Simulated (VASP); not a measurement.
Wanted: the native input for a VASP 6.6.1 run.

* Task: electric field gradients
* Functional: PBE
* Potentials or basis: VASP PAW PBE potentials, release 64 (Pb_d, S)
* Cutoff: 400 eV
* k mesh: 8 × 8 × 3
* Occupations: fermi-dirac, width 0.01 eV
* Spin: no spin polarisation
* Dipole correction: no
* Further INCAR settings: ALGO = Normal; EDIFF = 1e-08; NBANDS = 28

The structure of PbS lies in POSCAR:

```
PbS
1.0
    2.9405000000     -2.9000000000      0.0000000000
    2.9405000000      2.9000000000      0.0000000000
   -1.0800549142      0.0000000000     11.7092938464
Pb S
2 2
Direct
    0.7756000000      0.7756000000      0.6363800000
    0.2244000000      0.2244000000      0.3636200000
    0.2684000000      0.2684000000      0.5986000000
    0.7316000000      0.7316000000      0.4014000000
```

These files were run (other wordings do the same):

INCAR

```
PREC = Accurate ; ENCUT = 400
EDIFF = 1E-8 ; ISMEAR = -1
SIGMA = 0.01 ; LREAL = F
LASPH = T ; NELM = 120
ALGO = Normal ; ISIF = 2
LWAVE = F ; LCHARG = F
GGA = PE ; LEFG = T
NBANDS = 28 ; GGA_COMPAT = F
```

KPOINTS

```
regular mesh
0
Gamma
  8 8 3
```

Potentials or basis: VASP PAW PBE potentials, release 64 (Pb_d, S).

Run with:

```console
$ cat potpaw_PBE.64/Pb_d/POTCAR potpaw_PBE.64/S/POTCAR > POTCAR
$ mpirun -np 1 vasp_std > vasp.out
```

It gave:

```yaml
Largest_force: 0.411 eV/Å
Band_gap_on_the_k_mesh: 1.25 eV (least direct gap 1.27 eV)
Largest_electric_field_gradient_by_atom: Pb -134.2; S -1.4 V/Å²
```

Caveat: there is no dipole correction, which matters where the two faces differ; without QUAD_EFG the Cq values of the log hold for a quadrupole moment of 1 mb, not for the nuclei; spin-orbit coupling is left out, which moves the levels of the heavy elements.

Run time: 4.6 min on 1 thread of Oxide Virtual Turin-like Processor (shared host), peak memory 0.29 GiB.
